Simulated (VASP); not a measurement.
A run of VASP 6.6.1 is set up as follows.

The input POSCAR:

```
TiTe
1.0
    0.0000000000      2.8210335480      2.8210335480
    2.8210335480      0.0000000000      2.8210335480
    2.8210335480      2.8210335480      0.0000000000
Ti Te
1 1
Direct
    0.5000000000      0.5000000000      0.5000000000
    0.0000000000      0.0000000000      0.0000000000
```

The input INCAR.step1:

```
  ALGO = Normal
  EDIFF = 1E-5
  ENCUT = 550
  GGA = PE
  GGA_COMPAT = F
  ISMEAR = -1
  LASPH = T
  LCHARG = F
  LREAL = F
  LWAVE = T
  NBANDS = 16
  NELM = 120
  PREC = Accurate
  SIGMA = 0.05
```

The input INCAR.step2:

```
  ALGO = Normal
  EDIFF = 1E-6
  ENCUT = 550
  GGA_COMPAT = F
  ISIF = 2
  ISMEAR = -1
  ISTART = 1
  LASPH = T
  LCHARG = T
  LELF = T
  LMIXTAU = T
  LREAL = F
  LVHAR = T
  LWAVE = F
  METAGGA = R2SCAN
  NBANDS = 16
  NELM = 120
  PREC = Accurate
  SIGMA = 0.05
```

Contents of KPOINTS:

```
k-points
0
Gamma
  8 8 8
```

Potentials or basis: VASP PAW PBE potentials, release 64 (Ti_sv, Te).

Run with:

```bash
$ cat potpaw_PBE.64/Ti_sv/POTCAR potpaw_PBE.64/Te/POTCAR > POTCAR
$ cp INCAR.step1 INCAR
$ mpirun -np 1 vasp_std > vasp.out
$ cp INCAR.step2 INCAR
$ mpirun -np 1 vasp_std > vasp.out
```

Problem. What does it give for the pressure?

Solution. 0.2 GPa.

Problem. Estimate the band gap on the k mesh.

Solution. Zero (band 9 reaches 9.88 eV, above the bottom of band 10 at 8.70 eV).

Caveat: the PAW data sets were made with another functional, which shifts forces and pressure a little; spin-orbit coupling is left out, which moves the levels of the heavy elements.

Timing: the r2SCAN single point behind this (2 atoms in its input) took 48 s on one MPI rank of Intel Xeon Platinum 8488C (Sapphire Rapids). The host was shared with other jobs, which can slow a run.
